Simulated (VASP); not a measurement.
# Hf2H5 in VASP: notebook

Hf2H5 is run at these levels: PBE; tasks: single point, relaxation of cell and atoms.

Program: VASP 6.6.1. These are calculated values, not measurements. Logs are shortened: lines on timing, memory, paths and dates and some standing lists are left out, and cuts for length are marked.

### 1 The cell of the first run

It takes space group P4/mmm (No. 123, tetragonal). The conventional cell has a = 3.457 Å, b = 3.457 Å, c = 4.487 Å, α = 90.00°, β = 90.00°, γ = 90.00°. Hf (site symmetry 4/mmm) has 12 H at 2.09 to 2.44 Å within 2.8 Å. Within 2.7 Å of Hf (site symmetry 4/mmm) lie 10 H at 2.03 to 2.24 Å. Within 2.7 Å of H (site symmetry 2mm) lie 4 Hf at 2.03 to 2.09 Å and 8 H at 2.09 to 2.44 Å. H (site symmetry 4/mmm) has 8 H at 2.09 Å and 6 Hf at 2.24 to 2.44 Å within 2.8 Å.

### 2 Single point, PBE

File INCAR:

```
SYSTEM = Hf2H5
  ALGO = Normal
  EDIFF = 1E-6
  ENCUT = 520
  GGA = PE
  ISIF = 2
  ISMEAR = 0
  LASPH = .True.
  LCHARG = .False.
  LREAL = .False.
  LWAVE = .False.
  NBANDS = 22
  NELM = 80
  PREC = Accurate
  SIGMA = 0.2
```

File KPOINTS:

```
k-points
0
Gamma
  5 5 3
  0 0 0
```

File POSCAR:

```
Hf2H5
1.0
    3.4568431886      0.0000000000      0.0000000000
    0.0000000000      3.4568431886      0.0000000000
    0.0000000000      0.0000000000      4.4870476651
Hf H
2 5
Direct
    0.0000000000      0.0000000000      0.0000000000
    0.5000000000      0.5000000000      0.5000000000
    0.0000000000      0.5000000000      0.7388357920
    0.5000000000      0.0000000000      0.7388357920
    0.0000000000      0.5000000000      0.2611642080
    0.5000000000      0.0000000000      0.2611642080
    0.5000000000      0.5000000000      0.0000000000
```

Potentials or basis: VASP PAW PBE potentials, release 64 (Hf_pv, H).

Command:

```
$ cat potpaw_PBE.64/Hf_pv/POTCAR potpaw_PBE.64/H/POTCAR > POTCAR
$ mpirun -np 1 vasp_std > vasp.out
```

OUTCAR:

```text
SYSTEM = Hf2H5
   EDIFF = 1E-6
   ENCUT = 520
   GGA = PE
   ISIF = 2
   ISMEAR = 0
   LASPH = .True.
   LREAL = .False.
   NELM = 80
   PREC = Accurate

 ion  position               nearest neighbor table
   1  0.000  0.000  0.000-   3 2.09   4 2.09   5 2.09   6 2.09   3 2.09   5 2.09   4 2.09   6 2.09
                             2 3.32   2 3.32   2 3.32   2 3.32   2 3.32   2 3.32   2 3.32   2 3.32
   2  0.500  0.500  0.500-   3 2.03   4 2.03   5 2.03   6 2.03   4 2.03   6 2.03   3 2.03   5 2.03
                             7 2.24   7 2.24   1 3.32   1 3.32   1 3.32   1 3.32   1 3.32   1 3.32
   3  0.000  0.500  0.739-   2 2.03   2 2.03   1 2.09   1 2.09
   4  0.500  0.000  0.739-   2 2.03   2 2.03   1 2.09   1 2.09
   5  0.000  0.500  0.261-   2 2.03   2 2.03   1 2.09   1 2.09
   6  0.500  0.000  0.261-   2 2.03   2 2.03   1 2.09   1 2.09
   7  0.500  0.500  0.000-   2 2.24   2 2.24

  LATTYP: Found a simple tetragonal cell.
 ALAT       =     3.4568431886
 C/A-ratio  =     1.2980188630

  Lattice vectors:

 A1 = (   3.4568431886,   0.0000000000,   0.0000000000)
 A2 = (   0.0000000000,   3.4568431886,   0.0000000000)
 A3 = (   0.0000000000,   0.0000000000,   4.4870476651)

Analysis of symmetry for initial positions (statically):
=====================================================================
 Subroutine PRICEL returns:
 Original cell was already a primitive cell.

 Routine SETGRP: Setting up the symmetry group for a
 simple tetragonal supercell.

 Subroutine GETGRP returns: Found 16 space group operations
 (whereof 16 operations were pure point group operations)
 out of a pool of 16 trial point group operations.

The static configuration has the point symmetry D_4h.

Analysis of symmetry for dynamics (positions and initial velocities):
=====================================================================
 Subroutine PRICEL returns:
 Original cell was already a primitive cell.

 Routine SETGRP: Setting up the symmetry group for a
 simple tetragonal supercell.

 Subroutine GETGRP returns: Found 16 space group operations
 (whereof 16 operations were pure point group operations)
 out of a pool of 16 trial point group operations.

The dynamic configuration has the point symmetry D_4h.

 Subroutine INISYM returns: Found 16 space group operations
 (whereof 16 operations are pure point group operations),
 and found     1 'primitive' translations

----------------------------------------------------------------------------------------

                                     Primitive cell

  volume of cell :      53.6192

  direct lattice vectors                    reciprocal lattice vectors
     3.456843189  0.000000000  0.000000000     0.289281274  0.000000000  0.000000000
     0.000000000  3.456843189  0.000000000     0.000000000  0.289281274  0.000000000
     0.000000000  0.000000000  4.487047665     0.000000000  0.000000000  0.222863690

  length of vectors
     3.456843189  3.456843189  4.487047665     0.289281274  0.289281274  0.222863690

  position of ions in fractional coordinates (direct lattice)
     0.000000000  0.000000000  0.000000000
     0.500000000  0.500000000  0.500000000
     0.000000000  0.500000000  0.738835792
     0.500000000  0.000000000  0.738835792
     0.000000000  0.500000000  0.261164208
     0.500000000  0.000000000  0.261164208
     0.500000000  0.500000000  0.000000000

  ion indices of the primitive-cell ions
   primitive index   ion index
                 1           1
                 2           2
                 3           3
                 4           4
                 5           5
                 6           6
                 7           7

----------------------------------------------------------------------------------------

 KPOINTS: k-points

Automatic generation of k-mesh.
 Grid dimensions read from file:
 generate k-points for:    5    5    3

 Generating k-lattice:

  Cartesian coordinates                     Fractional coordinates (reciprocal lattice)
     0.057856255  0.000000000  0.000000000     0.200000000  0.000000000  0.000000000
     0.000000000  0.057856255  0.000000000     0.000000000  0.200000000  0.000000000
     0.000000000  0.000000000  0.074287897     0.000000000  0.000000000  0.333333333

  Length of vectors
     0.057856255  0.057856255  0.074287897

  Shift w.r.t. Gamma in fractional coordinates (k-lattice)
     0.000000000  0.000000000  0.000000000

 Subroutine IBZKPT returns following result:
 ===========================================

 Found     12 irreducible k-points:

 Following reciprocal coordinates:
            Coordinates               Weight
  0.000000  0.000000  0.000000      1.000000
  0.200000  0.000000  0.000000      4.000000
  0.400000  0.000000  0.000000      4.000000
  0.200000  0.200000  0.000000      4.000000
  0.400000  0.200000  0.000000      8.000000
  0.400000  0.400000  0.000000      4.000000
  0.000000  0.000000  0.333333      2.000000
  0.200000  0.000000  0.333333      8.000000
  0.400000  0.000000  0.333333      8.000000
  0.200000  0.200000  0.333333      8.000000
  0.400000  0.200000  0.333333     16.000000
  0.400000  0.400000  0.333333      8.000000
   k-points           NKPTS =     12   k-points in BZ     NKDIM =     12   number of bands    NBANDS=     22
   number of dos      NEDOS =    301   number of ions     NIONS =      7
   total plane-waves  NPLWV =  28224
   dimension x,y,z NGX =    28 NGY =   28 NGZ =   36
   dimension x,y,z NGXF=    56 NGYF=   56 NGZF=   72
   ions per type =               2   5
   NGX,Y,Z   is equivalent  to a cutoff of  13.47, 13.47, 13.34 a.u.
   NGXF,Y,Z  is equivalent  to a cutoff of  26.93, 26.93, 26.68 a.u.
 SYSTEM =  Hf2H5
   PREC   = accura    normal or accurate (medium, high low for compatibility)
   ISTART =      0    job   : 0-new  1-cont  2-samecut
   ICHARG =      2    charge: 1-file 2-atom 10-const
   ISPIN  =      1    spin polarized calculation?
   LNONCOLLINEAR =      F non collinear calculations
   LSORBIT =      F    spin-orbit coupling
   LASPH  =      T    aspherical Exc in radial PAW
   ENCUT  =  520.0 eV  38.22 Ry    6.18 a.u.   6.43  6.43  8.34*2*pi/ulx,y,z
   NELM   =     80;   NELMIN=  2; NELMDL= -5     # of ELM steps
   EDIFF  = 0.1E-05   stopping-criterion for ELM
   LREAL  =      F    real-space projection
   EDIFFG = 0.1E-04   stopping-criterion for IOM
   NSW    =      0    number of steps for IOM
   IBRION =     -1    ionic relax: 0-MD 1-quasi-New 2-CG
   NFREE  =      0    steps in history (QN), initial steepest desc. (CG)
   ISIF   =      2    stress and relaxation
   ISYM   =      2    0-nonsym 1-usesym 2-fastsym
   POTIM  = 0.5000    time-step for ionic-motion
   TEBEG  =    0.0;   TEEND  =   0.0 temperature during run
   PSTRESS=    0.0 pullay stress
   NELECT =      25.0000    total number of electrons
   NUPDOWN=      -1.0000    fix difference up-down
   EMIN   =  10.00;   EMAX   =-10.00  energy-range for DOS
   EFERMI =   0.00;   METHOD = LEGACY
   ISMEAR =     0;   SIGMA  =   0.20  broadening in eV -4-tet -1-fermi 0-gaus
   EFERMI_NEDOS =   21; number of points for ismear=-14 and -15
   IALGO  =     38    algorithm
   IMIX   =      4    mixing-type and parameters
     AMIX     =   0.40;   BMIX     =  1.00
     AMIX_MAG =   1.60;   BMIX_MAG =  1.00
  volume/ion in A,a.u.               =       7.66        51.69
  Fermi-wavevector in a.u.,A,eV,Ry     =   1.269448  2.398908 21.925755  1.611498
  Thomas-Fermi vector in A             =   2.402488
   LORBIT       =      0    0 simple, 1 ext, 2 COOP (PROOUT), +10 PAW based schemes
   GGA     = PE    functional components
   LHFCALC =     F    Hartree Fock is set to
   AEXX    =    0.0000 exact exchange contribution
   IVDW    =     0    specifies the selected vdW correction
   LEPSILON=     F    determine dielectric tensor
   LRPA    =     F    only Hartree local field effects (RPA)
 non-spin polarized calculation
 Gauss-broadening in eV      SIGMA  =   0.20
  energy-cutoff  :      520.00
  volume of cell :       53.62
 maximum number of plane-waves:      1454
 NGX is ok and might be reduce to    28
   NGX = 13   NGY = 13   NGZ = 17

 number of electron      24.9999997 magnetization

 Free energy of the ion-electron system (eV)
  ---------------------------------------------------
  ext. energy  EPLUGINS =         0.00000000
  ---------------------------------------------------
  free energy    TOTEN  =       -38.91705500 eV

  energy without entropy =      -38.87933684  energy(sigma->0) =      -38.89819592

 E-fermi :   6.0429     XC(G=0): -11.5620

 val. band max:        5.8243609228   @ k =   0.2000   0.0000   0.3333
 cond. band min:       6.0870678285   @ k =   0.4000   0.0000   0.0000
 fundamental gap:      0.2627069057
 Fermi energy:         6.0429027608

 k-point     1 :       0.0000    0.0000    0.0000
  band No.  band energies     occupation
      1     -25.8543      2.00000
      2     -25.6469      2.00000
      3     -25.6469      2.00000
      4     -25.3332      2.00000
      5     -25.3072      2.00000
      6     -25.3072      2.00000
[... 14 lines left out ...]
     21      10.7587      0.00000
     22      10.7587      0.00000

 k-point     2 :       0.2000    0.0000    0.0000
  band No.  band energies     occupation
      1     -25.7955      2.00000
      2     -25.7157      2.00000
      3     -25.6272      2.00000
      4     -25.4074      2.00000
      5     -25.3729      2.00000
      6     -25.3158      2.00000
[... 14 lines left out ...]
     21      11.2785      0.00000
     22      13.6907      0.00000
[... 223 lines left out ...]
     21      11.7362      0.00000
     22      13.1404      0.00000

 k-point    12 :       0.4000    0.4000    0.3333
  band No.  band energies     occupation
      1     -25.8482      2.00000
      2     -25.8249      2.00000
      3     -25.6269      2.00000
      4     -25.5191      2.00000
      5     -25.5143      2.00000
      6     -25.4446      2.00000
[... 14 lines left out ...]
     21      11.6934      0.00000
     22      12.6943      0.00000

------------------------ aborting loop because EDIFF is reached ----------------------------------------

  FORCE on cell =-STRESS in cart. coord.  units (eV):
  Direction    XX          YY          ZZ          XY          YZ          ZX
  --------------------------------------------------------------------------------------
  -------------------------------------------------------------------------------------
  Total       -0.1438560     -0.1438560     -0.1328507      0.0000000      0.0000000     -0.0000000
  in kB       -4.2985149     -4.2985149     -3.9696689      0.0000000      0.0000000     -0.0000000
  external PRESSURE =      -4.1888996 kB  Pullay stress =       0.0000000 kB

 VOLUME and BASIS-vectors are now :
 -----------------------------------------------------------------------------
  energy-cutoff  :      520.00
  volume of cell :       53.62
      direct lattice vectors                 reciprocal lattice vectors
     3.456843189  0.000000000  0.000000000     0.289281274  0.000000000  0.000000000
     0.000000000  3.456843189  0.000000000     0.000000000  0.289281274  0.000000000
     0.000000000  0.000000000  4.487047665     0.000000000  0.000000000  0.222863690

 POSITION                                       TOTAL-FORCE (eV/Angst)
 -----------------------------------------------------------------------------------
      0.00000      0.00000      0.00000        -0.000000     -0.000000      0.000000
      1.72842      1.72842      2.24352        -0.000000     -0.000000      0.000000
      0.00000      1.72842      3.31519         0.000000     -0.000000      0.033789
      1.72842      0.00000      3.31519         0.000000      0.000000      0.033789
      0.00000      1.72842      1.17186        -0.000000     -0.000000     -0.033789
      1.72842      0.00000      1.17186        -0.000000      0.000000     -0.033789
      1.72842      1.72842      0.00000        -0.000000     -0.000000      0.000000
 -----------------------------------------------------------------------------------
    total drift:                                0.000000      0.000000      0.000000

  FREE ENERGIE OF THE ION-ELECTRON SYSTEM (eV)
  ---------------------------------------------------
  free  energy   TOTEN  =       -38.9170550009 eV

  energy  without entropy=      -38.8793368417  energy(sigma->0) =      -38.89819592
```

Run time: 7.4 s. Hardware: 1 thread of AMD EPYC 9R45 (Zen 5), shared host; peak memory 0.14 GiB.

Results:

| Quantity | Value |
| --- | --- |
| Free energy | -38.9171 eV |
| Pressure | -0.4 GPa |
| Largest force | 0.034 eV/Å |
| Band gap on the k mesh | zero (an odd number of electrons rules out a gap without spin polarisation) |

Forces in eV/Å, atoms in the order of the input:
```
Hf   0.000  0.000  0.000
Hf   0.000  0.000  0.000
H    0.000  0.000  0.034
H    0.000  0.000  0.034
H    0.000  0.000 -0.034
H    0.000  0.000 -0.034
H    0.000  0.000  0.000
```

Caveat: the k points lie up to 0.47 Å⁻¹ apart, too coarse for converged energies and pressures of a metal; spin-orbit coupling is left out, which moves the levels of the heavy elements; an odd number of electrons without spin polarisation forces a metal; a magnetic or distorted state may lie lower.

(Part 1 of 2 ends here.)

The gap in the log of VASP goes by the Fermi energy; the results here count the filled bands.